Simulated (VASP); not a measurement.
CdSe: single point with PBE

Crystal: CdSe.

```xyz
2
Lattice="0.0000 3.0982 3.0982 3.0982 0.0000 3.0982 3.0982 3.0982 0.0000" Properties=species:S:1:pos:R:3 pbc="T T T"
Cd    0.0000    0.0000    0.0000
Se    1.5491    1.5491    1.5491
```

```yaml
Program: VASP 6.6.1
Task: single point
Functional: PBE
Potentials_or_basis: VASP PAW PBE potentials, release 64 (Cd, Se)
Cutoff: 500 eV
k_mesh: 10 × 10 × 10
Occupations: gaussian, width 0.02 eV
Spin: no spin polarisation
Dipole_correction: no
Further_INCAR_settings: ALGO = Normal; EDIFF = 1e-06; NBANDS = 16
```

```
Pressure               : 0.2 GPa
Band gap on the k mesh : 0.49 eV
```

Levels at points of the mesh, in eV from the valence-band top:
| k point | band 5 | band 6 | band 7 | band 8 | band 9 | band 10 | band 11 | band 12 | band 13 | band 14 |
| --- | --- | --- | --- | --- | --- | --- | --- | --- | --- | --- |
| (0.00, 0.00, 0.00) | -7.44 | -7.44 | 0.00 | 0.00 | 0.00 | 0.49 | 5.93 | 5.93 | 5.93 | 9.56 |
| (0.50, 0.00, 0.00) | -7.42 | -7.19 | -4.07 | -0.67 | -0.67 | 2.32 | 6.43 | 6.43 | 7.25 | 9.89 |
| (0.50, 0.50, 0.00) | -7.39 | -7.13 | -3.83 | -1.67 | -1.67 | 3.24 | 3.69 | 8.86 | 9.89 | 9.89 |

Run time: 18 s on 1 thread of Intel(R) Xeon(R) Processor (Emerald Rapids), on a shared host, peak memory 0.2 GiB.

Caveat: semilocal functionals underestimate gaps, and a narrow one can read as zero.
